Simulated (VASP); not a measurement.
Set up this calculation in VASP 6.6.1, as the native input.

```yaml
Task: single point
Functional: RPBE
Potentials_or_basis: VASP PAW PBE potentials, release 64 (C, H)
Cutoff: 520 eV
k_mesh: 1 × 1 × 1
Occupations: gaussian, width 0.01 eV
Spin: no spin polarisation
Dipole_correction: no
Further_INCAR_settings: ALGO = Normal; EDIFF = 1e-06; NBANDS = 13; NELMDL = -8
```

The structure of C2H2 lies in POSCAR:

```
HC
1.0
   12.0000000000      0.0000000000      0.0000000000
    0.0000000000     12.5000000000      0.0000000000
    0.0000000000      0.0000000000     13.0000000000
C H
2 2
Direct
    0.5000000000      0.5000000000      0.5463979933
    0.5000000000      0.5000000000      0.4536020067
    0.5000000000      0.5000000000      0.3712640089
    0.5000000000      0.5000000000      0.6287359911
```

These files were run (other wordings do the same):

INCAR

```
SYSTEM = HC
ALGO = Normal
EDIFF = 1E-6
ENCUT = 520
GGA = RP
GGA_COMPAT = .FALSE.
ISIF = 2
ISMEAR = 0
LASPH = .TRUE.
LCHARG = .FALSE.
LREAL = .FALSE.
LWAVE = .FALSE.
NBANDS = 13
NELM = 120
NELMDL = -8
PREC = Accurate
SIGMA = 0.01
```

KPOINTS

```
k-points
0
G
  1 1 1
  0 0 0
```

Potentials or basis: VASP PAW PBE potentials, release 64 (C, H).

The run is started by

```console
$ cat potpaw_PBE.64/C/POTCAR potpaw_PBE.64/H/POTCAR > POTCAR
$ mpirun -np 1 vasp_gam > vasp.out
```

Results of the run:

The largest force is 0.482 eV/Å and the gap between the frontier levels is 6.71 eV.

Caveat: the PAW data sets were made with another functional, which shifts forces and pressure a little.

Wall time 76 s on 1 thread of Intel(R) Xeon(R) 6975P-C (Granite Rapids), on a shared host, peak memory 1.3 GiB.
